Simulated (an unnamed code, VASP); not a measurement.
**TiCo3: VASP beside the unnamed code**

The input INCAR:

```
  ALGO = All
  EDIFF = 1E-6
  ENCUT = 550
  GGA = PS
  GGA_COMPAT = False
  ISEARCH = 1
  ISIF = 2
  ISMEAR = -1
  ISPIN = 2
  KPAR = 4
  LASPH = True
  LCHARG = False
  LMAXMIX = 4
  LORBIT = 11
  LREAL = False
  LWAVE = False
  MAGMOM = 2 2 2 1
  NBANDS = 32
  NELM = 300
  PREC = Accurate
  SIGMA = 0.05
```

The input KPOINTS:

```
k-points
0
Gamma
  8 8 8
```

File POSCAR:

```
TiCo3
1.0
    3.5946496958      0.0000000000      0.0000000000
    0.0000000000      3.5946496958      0.0000000000
    0.0000000000      0.0000000000      3.5946496958
Co Ti
3 1
Direct
    0.5000000000      0.5000000000      0.0000000000
    0.5000000000      0.0000000000      0.5000000000
    0.0000000000      0.5000000000      0.5000000000
    0.0000000000      0.0000000000      0.0000000000
```

input.yaml

```yaml
crystal:
  lattice:
    - [3.5946496958, 0.0, 0.0]
    - [0.0, 3.5946496958, 0.0]
    - [0.0, 0.0, 3.5946496958]
  atoms:
    - { symbol: Co, position: [0.5, 0.5, 0.0], spin: 2.0 }
    - { symbol: Co, position: [0.5, 0.0, 0.5], spin: 2.0 }
    - { symbol: Co, position: [0.0, 0.5, 0.5], spin: 2.0 }
    - { symbol: Ti, position: [0.0, 0.0, 0.0], spin: 1.0 }
kpoints:
  mp_grid: { grid: [8, 8, 8] }
scf:
  occupations: { method: fermi_dirac, width: 0.05 }
hamiltonian:
  xc: pbesol
  pseudopotentials: { kind: all_electron, lapw: { basis_error: 0.001 } }
magnetization:
  spin_polarized: true
output:
  forces: true
  stress: true
  eigenvalues: true
```

Change from the starting cell: volume scaled by 1.02.

Alike in both runs: task single point; functional PBEsol; k mesh 8 × 8 × 8; occupations fermi-dirac, width 0.05 eV; collinear spin.

|  | VASP | unnamed code |
| --- | --- | --- |
| version | VASP 6.6.1 | unnamed code |
| potentials or method | VASP PAW PBE potentials, release 64 (Co, Ti_sv), cutoff 550 eV | all-electron LAPW, scalar-relativistic |

The unnamed code gave:

```
gap on the k mesh at the Fermi level (eV)                     : none
pressure (GPa)                                                : -7.5
net moment per atom (μB)                                      : 0.65
size of the moment on the site where the two differ most (μB) : 1.05
```

What did VASP give for the same quantities?

gap on the k mesh at the Fermi level (eV): none; pressure (GPa): -8.0; net moment per atom (μB): 0.65; size of the moment on the site where the two differ most (μB): 1.03.

VASP's potentials were made for PBE, not for PBEsol. Site moments also hang on the region over which each program counts them. A gap of «none» marks a metal or a gap that the smearing closes. The unnamed code ran all-electron here, and VASP with PAW potentials.

Cost of the runs:

- unnamed code: 11 s of wall time on 4 threads of an Intel Xeon 6975P-C (Granite Rapids), started by `dft run input.yaml --threads 4 --pin off --max-ram 12288MiB --backend cpu --events-out ev --progress --plain --runs-dir out`.

Each run was timed once on a shared host, so it is rough. A time includes anything else that the run computed. The unnamed code was a development build.
